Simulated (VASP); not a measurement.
Set up this calculation in VASP 6.6.1, as the native input.

| Item | Value |
| --- | --- |
| Task | single point |
| Functional | PBE |
| Potentials or basis | VASP PAW PBE potentials, release 64 (Al, Pd) |
| Cutoff | 520 eV |
| k mesh | 6 × 6 × 2 |
| Occupations | gaussian, width 0.1 eV |
| Spin | no spin polarisation |
| Dipole correction | no |
| Further INCAR settings | ALGO = Normal; EDIFF = 1e-07; NBANDS = 18 |

The structure of Al3Pd lies in POSCAR:

```
Al3Pd
1.0
    2.5662647931     -1.4838683003      0.0000000000
    2.5662647931      1.4838683003      0.0000000000
   -0.1598377105      0.0000000000      8.4015521426
Al Pd
3 1
Direct
    0.1653825501      0.1653825501      0.0000167294
    0.5052155880      0.5052155880      0.7352055676
    0.4948783952      0.4948783952      0.2647575780
    0.8336568590      0.8336568590      0.5000201250
```

The input as run:

INCAR

```
  ALGO = Normal
  EDIFF = 1E-7
  ENCUT = 520
  GGA = PE
  ISIF = 2
  ISMEAR = 0
  LASPH = T
  LCHARG = F
  LREAL = F
  LWAVE = F
  NBANDS = 18
  NELM = 80
  PREC = Accurate
  SIGMA = 0.1
```

KPOINTS

```
k-points
0
Gamma
  6 6 2
```

Potentials or basis: VASP PAW PBE potentials, release 64 (Al, Pd).

Launch:

```sh
$ cat potpaw_PBE.64/Al/POTCAR potpaw_PBE.64/Pd/POTCAR > POTCAR
$ mpirun -np 1 vasp_std > vasp.out
```

It gave:

The pressure is 0.4 GPa and the largest force is 0.077 eV/Å.

Caveat: the k points lie up to 0.41 Å⁻¹ apart.

Wall time 13 s on 1 thread of AMD EPYC 9R45 96-Core Processor (Zen 5), on a shared host, peak memory 0.16 GiB.
